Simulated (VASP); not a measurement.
A run of VASP 6.6.1 is set up as follows.

The input INCAR:

```
ALGO     = Normal         # electronic algorithm
EDIFF    = 1E-6           # SCF threshold, eV
ENCUT    = 500            # plane-wave cutoff, eV
GGA      = PS             # functional
GGA_COMPAT= False        
ISIF     = 2              # what is computed and relaxed
ISMEAR   = 0              # smearing method
LASPH    = True           # aspherical terms in the spheres
LCHARG   = True           # write CHGCAR
LELF     = True           # ELF
LREAL    = False          # projectors in reciprocal space
LVHAR    = True         
LWAVE    = False          # write WAVECAR
NBANDS   = 12             # bands
NELM     = 120            # most SCF steps
PREC     = Accurate       # precision mode
SIGMA    = 0.1            # smearing width, eV
```

Contents of KPOINTS:

```
k-points
0
Gamma
  8 8 8
```

File POSCAR:

```
Ti
1.0
   -1.4327044103      1.4327044103      2.0315113543
    1.4327044103     -1.4327044103      2.0315113543
    1.4327044103      1.4327044103     -2.0315113543
Ti
1
Direct
    0.0000000000      0.0000000000      0.0000000000
```

Potentials or basis: VASP PAW PBE potentials, release 64 (Ti_sv).

Run with:

```bash
$ cat potpaw_PBE.64/Ti_sv/POTCAR > POTCAR
$ mpirun -np 1 vasp_std > vasp.out
```

(1) What does it give for the band gap on the k mesh?

(2) What does it give for the pressure?

## Answers

(1) zero (bands 6 and 7 overlap by 1.27 eV).

(2) -0.3 GPa.

Caveat: the PAW data sets were made with another functional, which shifts forces and pressure a little.

Cost: the PBEsol single point behind this took 6.8 s of wall time on one MPI rank of Intel Xeon 8481C. The host was shared, so the time is rough.
